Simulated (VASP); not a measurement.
# Sn3O2 (P-3m1) in VASP: a series of runs, part 2 of 2

VASP 6.6.1.

**4. Relaxation of cell and atoms, PBE**

This run uses another cell than the first one, of 18.04 Å³/atom.

INCAR

```
SYSTEM = Sn3O2
PREC     = Accurate       ! precision mode
ENCUT    = 600            ! plane-wave cutoff, eV
EDIFF    = 1E-6           ! SCF threshold, eV
ISMEAR   = 0              ! smearing method
SIGMA    = 0.1            ! smearing width, eV
LREAL    = .False.        ! projectors in reciprocal space
LASPH    = .True.         ! aspherical terms in the spheres
NELM     = 100            ! most SCF steps
ALGO     = Normal         ! electronic algorithm
ISIF     = 3              ! what is computed and relaxed
LWAVE    = .False.        ! write WAVECAR
LCHARG   = .False.        ! write CHGCAR
GGA      = PE             ! functional
IBRION   = 2              ! ionic algorithm
NSW      = 90             ! ionic steps
EDIFFG   = -0.04          ! ionic threshold
```

KPOINTS

```
Automatic mesh
0
Gamma
  6 6 4
  0 0 0
```

POSCAR

```
Sn3O2
1.0
    4.0604892877      0.0000000000      0.0000000000
   -2.0302446438      3.5164868749      0.0000000000
    0.0000000000      0.0000000000      6.3174617598
Sn O
3 2
Direct
    0.0000000000      0.0000000000      0.0000000000
    0.3333333333      0.6666666667      0.6450000000
    0.6666666667      0.3333333333      0.3550000000
    0.3333333333      0.6666666667      0.2450000000
    0.6666666667      0.3333333333      0.7550000000
```

Potentials or basis: VASP PAW PBE potentials, release 64 (Sn_d, O).

Command:

```bash
cat potpaw_PBE.64/Sn_d/POTCAR potpaw_PBE.64/O/POTCAR > POTCAR
mpirun -np 1 vasp_std > vasp.out
```

OUTCAR:

```text
SYSTEM = Sn3O2
   PREC = Accurate
   ENCUT = 600
   EDIFF = 1E-6
   ISMEAR = 0
   LREAL = .False.
   LASPH = .True.
   NELM = 100
   ISIF = 3
   GGA = PE
   IBRION = 2
   NSW = 90
   EDIFFG = -0.04

 ion  position               nearest neighbor table
   1  0.000  0.000  0.000-   4 2.81   5 2.81   4 2.81   5 2.81   5 2.81   4 2.81   2 3.24   3 3.24
                             2 3.24   3 3.24   2 3.24   3 3.24
   2  0.333  0.667  0.645-   5 2.45   5 2.45   5 2.45   4 2.53   3 2.98   3 2.98   3 2.98   1 3.24
                             1 3.24   1 3.24
   3  0.667  0.333  0.355-   4 2.45   4 2.45   4 2.45   5 2.53   2 2.98   2 2.98   2 2.98   1 3.24
                             1 3.24   1 3.24
   4  0.333  0.667  0.245-   3 2.45   3 2.45   3 2.45   2 2.53   1 2.81   1 2.81   1 2.81
   5  0.667  0.333  0.755-   2 2.45   2 2.45   2 2.45   3 2.53   1 2.81   1 2.81   1 2.81

  LATTYP: Found a hexagonal cell.
 ALAT       =     4.0604892877
 C/A-ratio  =     1.5558375635

  Lattice vectors:

 A1 = (   4.0604892877,   0.0000000000,   0.0000000000)
 A2 = (  -2.0302446438,   3.5164868749,   0.0000000000)
 A3 = (   0.0000000000,   0.0000000000,   6.3174617598)

Analysis of symmetry for initial positions (statically):
=====================================================================
 Subroutine PRICEL returns:
 Original cell was already a primitive cell.

 Routine SETGRP: Setting up the symmetry group for a
 hexagonal supercell.

 Subroutine GETGRP returns: Found 12 space group operations
 (whereof 12 operations were pure point group operations)
 out of a pool of 24 trial point group operations.

The static configuration has the point symmetry D_3d.

Analysis of symmetry for dynamics (positions and initial velocities):
=====================================================================
 Subroutine PRICEL returns:
 Original cell was already a primitive cell.

 Routine SETGRP: Setting up the symmetry group for a
 hexagonal supercell.

[... 131 lines left out ...]
  Fermi-wavevector in a.u.,A,eV,Ry     =   1.379736  2.607324 25.901033  1.903672
  Thomas-Fermi vector in A             =   2.504678
   LORBIT       =      0    0 simple, 1 ext, 2 COOP (PROOUT), +10 PAW based schemes
   GGA     = PE    functional components
   LHFCALC =     F    Hartree Fock is set to
   AEXX    =    0.0000 exact exchange contribution
   IVDW    =     0    specifies the selected vdW correction
   LEPSILON=     F    determine dielectric tensor
   LRPA    =     F    only Hartree local field effects (RPA)
 conjugate gradient relaxation of ions
 non-spin polarized calculation
 Gauss-broadening in eV      SIGMA  =   0.10
  energy-cutoff  :      600.00
  volume of cell :       90.20
 maximum number of plane-waves:      3024
   NGX = 17   NGY = 17   NGZ = 25

--------------------------------------- Ionic step        1  -------------------------------------------

 number of electron      53.9999999 magnetization

 Free energy of the ion-electron system (eV)
  ---------------------------------------------------
  ext. energy  EPLUGINS =         0.00000000
  ---------------------------------------------------
  free energy    TOTEN  =       -22.18383853 eV

  energy without entropy =      -22.16605380  energy(sigma->0) =      -22.17494616

------------------------ aborting loop because EDIFF is reached ----------------------------------------

  FORCE on cell =-STRESS in cart. coord.  units (eV):
  Direction    XX          YY          ZZ          XY          YZ          ZX
  --------------------------------------------------------------------------------------
  -------------------------------------------------------------------------------------
  Total        4.7601592      4.7601592      7.7020066      0.0000000      0.0000000     -0.0000000
  in kB       84.5477533     84.5477533    136.7994899      0.0000000      0.0000000     -0.0000000
  external PRESSURE =     101.9649988 kB  Pullay stress =       0.0000000 kB
[... 98 lines left out ...]
  FREE ENERGIE OF THE ION-ELECTRON SYSTEM (eV)
  ---------------------------------------------------
  free  energy   TOTEN  =       -22.6458697746 eV

  energy  without entropy=      -22.6321440414  energy(sigma->0) =      -22.63900691

[... ionic steps 4 to 15 ...]

--------------------------------------- Ionic step       16  -------------------------------------------

 number of electron      53.9999962 magnetization

------------------------ aborting loop because EDIFF is reached ----------------------------------------
[... 73 lines left out ...]
--------------------------------------- Ionic step       18  -------------------------------------------

 number of electron      53.9999999 magnetization

 Free energy of the ion-electron system (eV)
  ---------------------------------------------------
  ext. energy  EPLUGINS =         0.00000000
  ---------------------------------------------------
  free energy    TOTEN  =       -24.27402067 eV

  energy without entropy =      -24.26777304  energy(sigma->0) =      -24.27089685

 E-fermi :   8.5446     XC(G=0): -10.7917

 val. band max:        8.4822913328   @ k =   0.5000   0.0000   0.5000
 cond. band min:       8.5831336155   @ k =   0.1667  -0.0000   0.2500
 fundamental gap:      0.1008422827
 Fermi energy:         8.5446437125

 k-point     1 :       0.0000    0.0000    0.0000
  band No.  band energies     occupation
      1     -13.5361      2.00000
      2     -13.5050      2.00000
      3     -13.5050      2.00000
      4     -13.4645      2.00000
      5     -13.4632      2.00000
      6     -13.4433      2.00000
[... 861 lines left out ...]
  FREE ENERGIE OF THE ION-ELECTRON SYSTEM (eV)
  ---------------------------------------------------
  free  energy   TOTEN  =       -24.2740206671 eV

  energy  without entropy=      -24.2677730416  energy(sigma->0) =      -24.27089685

 reached required accuracy - stopping structural energy minimisation
```

OSZICAR:

```text
N       E                     dE             d eps       ncg     rms          rms(c)
DAV:   1     0.632852955548E+03    0.63285E+03   -0.29601E+04  1592   0.291E+03
DAV:   2     0.803643267182E+02   -0.55249E+03   -0.54287E+03  1552   0.695E+02
DAV:   3    -0.201682833109E+02   -0.10053E+03   -0.98703E+02  1816   0.232E+02
[... 200 lines left out ...]
DAV:   3    -0.242764369602E+02    0.13212E-01   -0.27091E-02  2304   0.202E+00    0.330E-01
DAV:   4    -0.242739809399E+02    0.24560E-02   -0.89136E-03  2168   0.939E-01    0.816E-02
DAV:   5    -0.242740290665E+02   -0.48127E-04   -0.20358E-03  1720   0.485E-01    0.382E-02
DAV:   6    -0.242740206415E+02    0.84250E-05   -0.12537E-04  2056   0.970E-02    0.171E-02
DAV:   7    -0.242740202747E+02    0.36688E-06   -0.10796E-05  1968   0.345E-02    0.384E-03
DAV:   8    -0.242740206671E+02   -0.39245E-06   -0.14567E-06  1008   0.178E-02
  18 F= -.24274021E+02 E0= -.24270897E+02  d E =-.657665E-02
```

Wall time 7.7 min (1 thread of Intel Xeon 6975P-C (Granite Rapids), shared host); peak memory 0.26 GiB.

Results:

```
Free energy                           : -24.2740 eV
Relaxed volume                        : 18.24 Å³/atom
Relaxed cell                          : a = 3.421 Å, b = 3.421 Å, c = 8.998 Å, α = 90.00°, β = 90.00°, γ = 120.00°
Space group after relaxing (to 0.1 Å) : P-3m1 (No. 164)
Energy gained by relaxing             : 418.0 meV/atom
Ionic steps                           : 18
Pressure after relaxing               : 0.1 GPa
Largest force after relaxing          : 0.032 eV/Å
Band gap on the k mesh                : zero (bands 27 and 28 overlap by 1.50 eV)
```

Forces on the atoms (eV/Å):
```
Sn   0.000  0.000  0.000
Sn   0.000  0.000 -0.022
Sn   0.000  0.000  0.022
O    0.000  0.000  0.032
O    0.000  0.000 -0.032
```

Step by step:
| step | energy change (eV) | largest force (eV/Å) | pressure (GPa) | volume (Å³) |
| --- | --- | --- | --- | --- |
| 1 | 0.0000 | 0.9875 | 10.20 | 90.20 |
| 2 | -0.4495 | 0.4233 | -3.01 | 106.01 |
| 3 | -0.4620 | 0.5108 | -1.60 | 103.44 |
| 4 | -0.6946 | 0.5946 | -1.95 | 103.42 |
| 5 | -1.4120 | 0.6035 | -1.91 | 102.40 |
| 6 | -1.5793 | 1.5846 | 4.46 | 96.58 |
| 7 | -1.7022 | 1.1504 | 2.29 | 98.58 |
| 8 | -1.7349 | 0.5908 | -4.12 | 103.78 |
| 9 | -1.7706 | 0.8641 | -1.78 | 101.80 |
| 10 | -1.8876 | 0.7079 | -1.72 | 99.35 |
| 11 | -2.0340 | 0.4265 | -1.55 | 94.85 |
| 12 | -1.7971 | 1.3251 | 1.13 | 85.98 |
| 13 | -2.0647 | 0.2168 | -1.50 | 93.24 |
| 14 | -2.0723 | 0.0633 | -1.31 | 91.81 |
| 15 | -2.0726 | 0.0505 | -1.37 | 92.13 |
| 16 | -2.0467 | 0.3167 | 4.09 | 88.11 |
| 17 | -2.0836 | 0.1445 | 0.45 | 90.71 |
| 18 | -2.0902 | 0.0318 | 0.10 | 91.21 |

Final structure:
```
Sn O
1.0
     3.42124    0.00000    0.00000
    -1.71062    2.96288    0.00000
     0.00000    0.00000    8.99756
Sn O
3 2
Direct
  0.00000 0.00000 0.00000
  0.33333 0.66667 0.65323
  0.66667 0.33333 0.34677
  0.33333 0.66667 0.18454
  0.66667 0.33333 0.81546
```

Caveat: a cell axis changed by over 15 % at a fixed basis, so the end point is rough; spin-orbit coupling is left out, which moves the levels of the heavy elements.

**5. Overview**

```csv
task,cell,k mesh,cutoff (eV),gap on the mesh (eV),pressure (GPa),largest force (eV/Å)
single point,"a = 3.352, b = 3.352, c = 10.457 Å, angles 90.0, 90.0, 120.0°, 5 atoms, atomic positions A",6 × 6 × 4,520,none,0.1,0.08
single point,"a = 3.326, b = 3.326, c = 10.305 Å, angles 90.0, 90.0, 120.0°, 5 atoms, atomic positions B",12 × 12 × 4,520,none,0.1,0.05
relaxation of cell and atoms,"relaxed from a = 4.060, b = 4.060, c = 6.317 Å, angles 90.0, 90.0, 120.0°, 5 atoms, atomic positions C",6 × 6 × 4,600,none,0.1,0.03
```

Alike in all rows: level PBE; potentials or basis VASP PAW PBE potentials, release 64 (Sn_d, O); no spin polarisation; smearing gaussian 0.1 eV.

Caveats: some runs use coarse meshes; spin-orbit coupling is left out, which moves the levels of the heavy elements; a cell axis changed by over 15 % at a fixed basis, so the end point is rough (at least some runs).

Absolute energies hang on the potentials; compare differences alone.

The gap in the log of VASP goes by the Fermi energy; the results here count the filled bands.